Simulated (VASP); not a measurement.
# Ti6ZnO16 (a cell with a defect) in VASP: further runs

The runs below take Ti6ZnO16 (a cell with a defect) through single point, with PBE.

Program: VASP 6.6.1. These are calculated values, not measurements. Logs are shortened: lines on timing, memory, paths and dates and some standing lists are left out, and cuts for length are marked.

### 1 The cell of the first run

The cell holds a defect, 23 atoms: a = 6.567 Å, b = 6.567 Å, c = 5.927 Å, α = 90.00°, β = 90.00°, γ = 90.00°.

### 2 Single point, PBE

Contents of INCAR:

```
PREC = Accurate
ENCUT = 520
EDIFF = 1E-6
ISMEAR = -1
SIGMA = 0.01
LREAL = False
LASPH = True
NELM = 120
ALGO = Normal
ISIF = 2
LWAVE = False
LCHARG = False
GGA = PE
NELECT = 184.0
NBANDS = 107
GGA_COMPAT = False
```

Contents of KPOINTS:

```
Automatic mesh
0
Gamma
  1 1 1
```

Contents of POSCAR:

```
Ti6ZnO16
1.0
    4.6435389800      4.6435389800      0.0000000000
   -4.6435389800      4.6435389800      0.0000000000
    0.0000000000      0.0000000000      5.9273749100
Ti O Zn
6 16 1
Direct
   -0.0412453162      0.4794882998      0.0416944792
    0.5016994570     -0.0166448820      0.0414791869
   -0.0069466872      0.0253193010      0.2939005541
    0.0409506108      0.5002504793      0.5314979583
    0.4961169156      0.0360754182      0.5669596565
    0.0066982885     -0.0451316410      0.7947599060
    0.1763229442      0.4995402447      0.2401824545
    0.7098341391      0.0375546660      0.2463373622
   -0.0039744522      0.1862915556     -0.0213340477
    0.5217095222      0.7199280240     -0.0154401137
   -0.0188995431      0.7872101097      0.0266471349
    0.5308892607      0.2268255386     -0.1424894705
    0.2888656515      0.0186999081      0.2364205957
    0.7887349806      0.4690909659      0.2562595952
    0.2077140414      0.5232093978      0.7593480455
    0.7294244054     -0.0345824606      0.7209540586
    0.0165091746      0.2026712034      0.5182358476
    0.4902823744      0.7636115600      0.4769777334
    0.0073957180      0.8023556070      0.4756527494
    0.4432244458      0.3047883284      0.4788427436
    0.2846071141     -0.0346252890      0.7639321607
    0.8191846647      0.5159389044      0.7321998272
    0.5150004846      0.5281581524      0.7121068754
```

Potentials or basis: VASP PAW PBE potentials, release 64 (Ti_sv, O, Zn).

Launch:

```console
> cat potpaw_PBE.64/Ti_sv/POTCAR potpaw_PBE.64/O/POTCAR potpaw_PBE.64/Zn/POTCAR > POTCAR
> mpirun -np 1 vasp_gam > vasp.out
```

OUTCAR:

```text
PREC = Accurate
   ENCUT = 520
   EDIFF = 1E-6
   ISMEAR = -1
   LREAL = False
   LASPH = True
   NELM = 120
   ISIF = 2
   GGA = PE
   NELECT = 184.0

 ion  position               nearest neighbor table
   1  0.959  0.479  0.042-  14 1.69   7 1.86   9 1.98  11 2.03  22 2.06  15 2.36
   2  0.502  0.983  0.041-  10 1.77  13 1.83   8 1.86  12 1.94  21 2.18  16 2.42   5 2.83
   3  0.993  0.025  0.294-  17 1.77  19 1.82   8 1.88  13 1.97   9 2.15  11 2.23
   4  0.041  0.500  0.531-  15 1.75  22 1.88   7 1.94  17 1.96  19 2.02  14 2.33
   5  0.496  0.036  0.567-  16 1.84  18 1.87  20 1.87  21 1.87  12 2.14   8 2.36  13 2.39   2 2.83

   6  0.007  0.955  0.795-  11 1.77  21 1.84   9 1.87  16 1.87  19 2.14  17 2.31
   7  0.176  0.500  0.240-   1 1.86   4 1.94
   8  0.710  0.038  0.246-   2 1.86   3 1.88   5 2.36
   9  0.996  0.186  0.979-   6 1.87   1 1.98   3 2.15
  10  0.522  0.720  0.985-   2 1.77  23 2.05
  11  0.981  0.787  0.027-   6 1.77   1 2.03   3 2.23
  12  0.531  0.227  0.858-   2 1.94   5 2.14  23 2.16
  13  0.289  0.019  0.236-   2 1.83   3 1.97   5 2.39
  14  0.789  0.469  0.256-   1 1.69   4 2.33
  15  0.208  0.523  0.759-   4 1.75  23 2.04   1 2.36
  16  0.729  0.965  0.721-   5 1.84   6 1.87   2 2.42
  17  0.017  0.203  0.518-   3 1.77   4 1.96   6 2.31
  18  0.490  0.764  0.477-   5 1.87  23 2.09
  19  0.007  0.802  0.476-   3 1.82   4 2.02   6 2.14
  20  0.443  0.305  0.479-   5 1.87  23 2.07
  21  0.285  0.965  0.764-   6 1.84   5 1.87   2 2.18
  22  0.819  0.516  0.732-   4 1.88  23 2.00   1 2.06
  23  0.515  0.528  0.712-  22 2.00  15 2.04  10 2.05  20 2.07  18 2.09  12 2.16

  LATTYP: Found a simple tetragonal cell.
 ALAT       =     6.5669558029
 C/A-ratio  =     0.9026061828

  Lattice vectors:

 A1 = (   4.6435389800,   4.6435389800,   0.0000000000)
 A2 = (  -4.6435389800,   4.6435389800,   0.0000000000)
 A3 = (   0.0000000000,   0.0000000000,   5.9273749100)

Analysis of symmetry for initial positions (statically):
=====================================================================
 Subroutine PRICEL returns:
 Original cell was already a primitive cell.

 Routine SETGRP: Setting up the symmetry group for a
 simple tetragonal supercell.

 Subroutine GETGRP returns: Found  1 space group operations
 (whereof  1 operations were pure point group operations)
 out of a pool of 16 trial point group operations.

The static configuration has the point symmetry C_1 .

Analysis of symmetry for dynamics (positions and initial velocities):
=====================================================================
 Subroutine PRICEL returns:
 Original cell was already a primitive cell.

 Routine SETGRP: Setting up the symmetry group for a
 simple tetragonal supercell.

 Subroutine GETGRP returns: Found  1 space group operations
 (whereof  1 operations were pure point group operations)
 out of a pool of 16 trial point group operations.

The dynamic configuration has the point symmetry C_1 .

 Subroutine INISYM returns: Found  1 space group operations
 (whereof  1 operations are pure point group operations),
 and found     1 'primitive' translations

----------------------------------------------------------------------------------------

                                     Primitive cell

  volume of cell :     255.6175

  direct lattice vectors                    reciprocal lattice vectors
     4.643538980  4.643538980  0.000000000     0.107676495  0.107676495  0.000000000
    -4.643538980  4.643538980  0.000000000    -0.107676495  0.107676495  0.000000000
     0.000000000  0.000000000  5.927374910     0.000000000  0.000000000  0.168708748

  length of vectors
     6.566955803  6.566955803  5.927374910     0.152277559  0.152277559  0.168708748

  position of ions in fractional coordinates (direct lattice)
     0.958754684  0.479488300  0.041694479
     0.501699457  0.983355118  0.041479187
     0.993053313  0.025319301  0.293900554
     0.040950611  0.500250479  0.531497958
     0.496116916  0.036075418  0.566959657
     0.006698288  0.954868359  0.794759906
[... 15 lines left out ...]
     0.819184665  0.515938904  0.732199827
     0.515000485  0.528158152  0.712106875

  ion indices of the primitive-cell ions
   primitive index   ion index
                 1           1
                 2           2
                 3           3
                 4           4
                 5           5
                 6           6
[... 15 lines left out ...]
                22          22
                23          23

----------------------------------------------------------------------------------------

 KPOINTS: Automatic mesh

Automatic generation of k-mesh.
 Grid dimensions read from file:
 generate k-points for:    1    1    1

 Generating k-lattice:

  Cartesian coordinates                     Fractional coordinates (reciprocal lattice)
     0.107676495  0.107676495  0.000000000     1.000000000  0.000000000  0.000000000
    -0.107676495  0.107676495  0.000000000     0.000000000  1.000000000  0.000000000
     0.000000000  0.000000000  0.168708748     0.000000000  0.000000000  1.000000000

  Length of vectors
     0.152277559  0.152277559  0.168708748

  Shift w.r.t. Gamma in fractional coordinates (k-lattice)
     0.000000000  0.000000000  0.000000000

 Subroutine IBZKPT returns following result:
 ===========================================

 Found      1 irreducible k-points:

 Following reciprocal coordinates:
            Coordinates               Weight
  0.000000  0.000000  0.000000      1.000000
   k-points           NKPTS =      1   k-points in BZ     NKDIM =      1   number of bands    NBANDS=    107
   number of dos      NEDOS =    301   number of ions     NIONS =     23
   total plane-waves  NPLWV = 120000
   dimension x,y,z NGX =    50 NGY =   50 NGZ =   48
   dimension x,y,z NGXF=   100 NGYF=  100 NGZF=   96
   ions per type =               6  16   1
   NGX,Y,Z   is equivalent  to a cutoff of  12.66, 12.66, 13.46 a.u.
   NGXF,Y,Z  is equivalent  to a cutoff of  25.32, 25.32, 26.93 a.u.
 SYSTEM =  unknown system
   PREC   = accura    normal or accurate (medium, high low for compatibility)
   ISTART =      0    job   : 0-new  1-cont  2-samecut
   ICHARG =      2    charge: 1-file 2-atom 10-const
   ISPIN  =      1    spin polarized calculation?
   LNONCOLLINEAR =      F non collinear calculations
   LSORBIT =      F    spin-orbit coupling
   LASPH  =      T    aspherical Exc in radial PAW
   ENCUT  =  520.0 eV  38.22 Ry    6.18 a.u.  12.21 12.21 11.02*2*pi/ulx,y,z
   NELM   =    120;   NELMIN=  2; NELMDL= -5     # of ELM steps
   EDIFF  = 0.1E-05   stopping-criterion for ELM
   LREAL  =      F    real-space projection
   EDIFFG = 0.1E-04   stopping-criterion for IOM
   NSW    =      0    number of steps for IOM
   IBRION =     -1    ionic relax: 0-MD 1-quasi-New 2-CG
   NFREE  =      0    steps in history (QN), initial steepest desc. (CG)
   ISIF   =      2    stress and relaxation
   ISYM   =      2    0-nonsym 1-usesym 2-fastsym
   POTIM  = 0.5000    time-step for ionic-motion
   TEBEG  =    0.0;   TEEND  =   0.0 temperature during run
   PSTRESS=    0.0 pullay stress
   NELECT =     184.0000    total number of electrons
   NUPDOWN=      -1.0000    fix difference up-down
   EMIN   =  10.00;   EMAX   =-10.00  energy-range for DOS
   EFERMI =   0.00;   METHOD = LEGACY
   ISMEAR =    -1;   SIGMA  =   0.01  broadening in eV -4-tet -1-fermi 0-gaus
   EFERMI_NEDOS =   21; number of points for ismear=-14 and -15
   IALGO  =     38    algorithm
   IMIX   =      4    mixing-type and parameters
     AMIX     =   0.40;   BMIX     =  1.00
     AMIX_MAG =   1.60;   BMIX_MAG =  1.00
  volume/ion in A,a.u.               =      11.11        75.00
  Fermi-wavevector in a.u.,A,eV,Ry     =   1.467182  2.772571 29.288204  2.152622
  Thomas-Fermi vector in A             =   2.582830
   LORBIT       =      0    0 simple, 1 ext, 2 COOP (PROOUT), +10 PAW based schemes
   GGA     = PE    functional components
   LHFCALC =     F    Hartree Fock is set to
   AEXX    =    0.0000 exact exchange contribution
   IVDW    =     0    specifies the selected vdW correction
   LEPSILON=     F    determine dielectric tensor
   LRPA    =     F    only Hartree local field effects (RPA)
 non-spin polarized calculation
  energy-cutoff  :      520.00
  volume of cell :      255.62
 maximum number of plane-waves:      3432
 NGX is ok and might be reduce to    50
   NGX = 25   NGY = 25   NGZ = 23

 number of electron     184.0000007 magnetization

 Free energy of the ion-electron system (eV)
  ---------------------------------------------------
  ext. energy  EPLUGINS =         0.00000000
  ---------------------------------------------------
  free energy    TOTEN  =      -162.68301419 eV

  energy without entropy =     -162.68162391  energy(sigma->0) =     -162.68231905

 E-fermi :   3.4373     XC(G=0): -11.0170

 val. band max:        3.3855910660   @ k =   0.0000   0.0000   0.0000
 cond. band min:       3.4890838784   @ k =   0.0000   0.0000   0.0000
 fundamental gap:      0.1034928124
 Fermi energy:         3.4373374722

 k-point     1 :       0.0000    0.0000    0.0000
  band No.  band energies     occupation
      1     -53.4520      2.00000
      2     -53.2297      2.00000
      3     -52.9045      2.00000
      4     -52.8798      2.00000
      5     -52.8388      2.00000
      6     -52.5856      2.00000
[... 96 lines left out ...]
    103       7.2530      0.00000
    104       7.3023      0.00000
 [bands above 104 left out]

------------------------ aborting loop because EDIFF is reached ----------------------------------------

  FORCE on cell =-STRESS in cart. coord.  units (eV):
  Direction    XX          YY          ZZ          XY          YZ          ZX
  --------------------------------------------------------------------------------------
  -------------------------------------------------------------------------------------
  Total       51.8386853     49.9322512     46.6765809      5.8154767     -2.7337236     -0.4972703
  in kB      324.9181538    312.9688722    292.5627529     36.4506534    -17.1346247     -3.1168255
  external PRESSURE =     310.1499263 kB  Pullay stress =       0.0000000 kB

 VOLUME and BASIS-vectors are now :
 -----------------------------------------------------------------------------
  energy-cutoff  :      520.00
  volume of cell :      255.62
      direct lattice vectors                 reciprocal lattice vectors
     4.643538980  4.643538980  0.000000000     0.107676495  0.107676495  0.000000000
    -4.643538980  4.643538980  0.000000000    -0.107676495  0.107676495  0.000000000
     0.000000000  0.000000000  5.927374910     0.000000000  0.000000000  0.168708748

 POSITION                                       TOTAL-FORCE (eV/Angst)
 -----------------------------------------------------------------------------------
      2.22549      6.67854      0.24714         0.056986      0.079203     -0.157600
     -2.23659      6.89591      0.24586        -0.029742      0.045344      0.007891
      4.49371      4.72885      1.74206         0.021822     -0.002311     -0.076260
     -2.13278      2.51309      3.15039        -0.052608     -0.048449     -0.063669
      2.13622      2.47126      3.36058        -0.008337      0.009517     -0.038677
     -4.40286      4.46507      4.71084        -0.024851      0.015458     -0.068854
[... 15 lines left out ...]
      1.40813      6.19970      4.34002         0.005797      0.005525      0.005391
     -0.06110      4.84395      4.22092         0.011301      0.003992      0.007678
 -----------------------------------------------------------------------------------
    total drift:                                0.000180     -0.000976     -0.000570

  FREE ENERGIE OF THE ION-ELECTRON SYSTEM (eV)
  ---------------------------------------------------
  free  energy   TOTEN  =      -162.6830141864 eV

  energy  without entropy=     -162.6816239074  energy(sigma->0) =     -162.68231905
```

Run time: 76 s. Hardware: 1 thread of Intel Xeon (Emerald Rapids), shared host; peak memory 0.32 GiB.

What came out:

```
Free energy   : -162.6830 eV
Largest force : 0.185 eV/Å
```

Forces in eV/Å, atoms in the order of the input:
```
Ti   0.057  0.079 -0.158
Ti  -0.030  0.045  0.008
Ti   0.022 -0.002 -0.076
Ti  -0.053 -0.048 -0.064
Ti  -0.008  0.010 -0.039
Ti  -0.025  0.015 -0.069
O    0.049  0.045  0.007
O   -0.014  0.004  0.020
O   -0.015  0.007  0.006
O    0.062 -0.047  0.001
O    0.030 -0.044  0.051
O   -0.008  0.017  0.000
O   -0.036 -0.013  0.026
O   -0.082 -0.098  0.133
O    0.020  0.030  0.081
O    0.017  0.016  0.020
O   -0.024  0.037  0.069
O    0.012 -0.022 -0.045
O    0.032 -0.035  0.036
O   -0.032  0.009 -0.050
O    0.008 -0.013  0.030
O    0.006  0.006  0.005
Zn   0.011  0.004  0.008
```

Caveat: the k points lie up to 1.06 Å⁻¹ apart, too coarse for converged energies, forces and pressures; the cell carries a net charge on a neutralising background, which shifts energy and pressure; the cell is charged against a uniform background, so pressure and absolute levels hang on convention.

### 3 Single point, PBE

Contents of INCAR:

```
ALGO = Normal ; EDIFF = 1E-6
ENCUT = 520 ; GGA = PE
GGA_COMPAT = F ; ISIF = 2
ISMEAR = -1 ; LASPH = T
LCHARG = T ; LELF = T
LREAL = F ; LVHAR = T
LWAVE = F ; NBANDS = 107
NELECT = 184.0 ; NELM = 120
PREC = Accurate ; SIGMA = 0.01
```

Contents of KPOINTS:

```
k-points
0
Gamma
  1 1 1
```

Contents of POSCAR:

```
Ti6ZnO16
1.0
    4.6435389800      4.6435389800      0.0000000000
   -4.6435389800      4.6435389800      0.0000000000
    0.0000000000      0.0000000000      5.9273749100
Ti O Zn
6 16 1
Direct
   -0.0385183587      0.4840089659      0.0278074194
    0.5042916642     -0.0146330203      0.0577695869
   -0.0066799267      0.0207209416      0.2939358530
    0.0473576298      0.4977350271      0.5477628882
    0.4977336273      0.0614762795      0.5772433922
    0.0088876179     -0.0418865871      0.7952840965
    0.1801648492      0.5092128030      0.2395934156
    0.7131476691      0.0437209639      0.2613561692
   -0.0033617678      0.1883921948     -0.0233398430
    0.5289366603      0.7142735345      0.0153918052
   -0.0263500534      0.7886882216      0.0253299314
    0.5212318687      0.2145954851     -0.1182643262
    0.2721986410      0.0131193041      0.2176563858
    0.7908200008      0.4716524421      0.2531027686
    0.2124214967      0.5157939904      0.7689370200
    0.7294324468     -0.0274316638      0.7260121159
    0.0278915501      0.2022243173      0.5154421724
    0.4868167382      0.7923681735      0.4559306676
    0.0055960551      0.8007456201      0.4845450210
    0.4562856065      0.2964575092      0.4414613619
    0.2874405719     -0.0419116757      0.7619389812
    0.8267426023      0.5064205362      0.7393401070
    0.4876771811      0.5394084147      0.2701246377
```

Potentials or basis: VASP PAW PBE potentials, release 64 (Ti_sv, O, Zn).

Launch:

```console
> cat potpaw_PBE.64/Ti_sv/POTCAR potpaw_PBE.64/O/POTCAR potpaw_PBE.64/Zn/POTCAR > POTCAR
> mpirun -np 1 vasp_gam > vasp.out
```

Wall time 1.9 min (1 thread of Intel Xeon 8481C, shared host); peak memory 0.32 GiB.

Results (log left out):

```yaml
Free_energy: -162.5481 eV
Largest_force: 0.180 eV/Å
```

Forces on the atoms (eV/Å):
```
Ti   0.058  0.045 -0.042
Ti  -0.004  0.031  0.003
Ti   0.024 -0.009 -0.054
Ti  -0.051 -0.058 -0.141
Ti   0.028  0.006  0.003
Ti  -0.024 -0.012 -0.058
O    0.001  0.008 -0.010
O   -0.004  0.002  0.023
O   -0.018  0.014  0.006
O    0.035  0.002 -0.095
O    0.021 -0.029  0.058
O   -0.047  0.056 -0.022
O   -0.031 -0.026  0.022
O   -0.036 -0.045  0.076
O    0.076  0.103  0.127
O    0.024  0.008  0.024
O   -0.010  0.016  0.038
O    0.005 -0.013  0.009
O    0.023 -0.013  0.009
O   -0.039  0.006 -0.011
O    0.017 -0.005  0.023
O   -0.066 -0.054 -0.001
Zn   0.018 -0.034  0.014
```

Levels at points of the mesh, in eV from the Fermi level:
| k point | band 89 | band 90 | band 91 | band 92 | band 93 | band 94 | band 95 | band 96 |
| --- | --- | --- | --- | --- | --- | --- | --- | --- |
| (0.00, 0.00, 0.00) | -0.50 | -0.45 | -0.41 | -0.01 | 0.01 | 2.51 | 2.64 | 3.08 |

Caveat: the k points lie up to 1.06 Å⁻¹ apart, too coarse for converged energies, forces and pressures; the cell carries a net charge on a neutralising background, which shifts energy and pressure; the cell is charged against a uniform background, so pressure and absolute levels hang on convention.
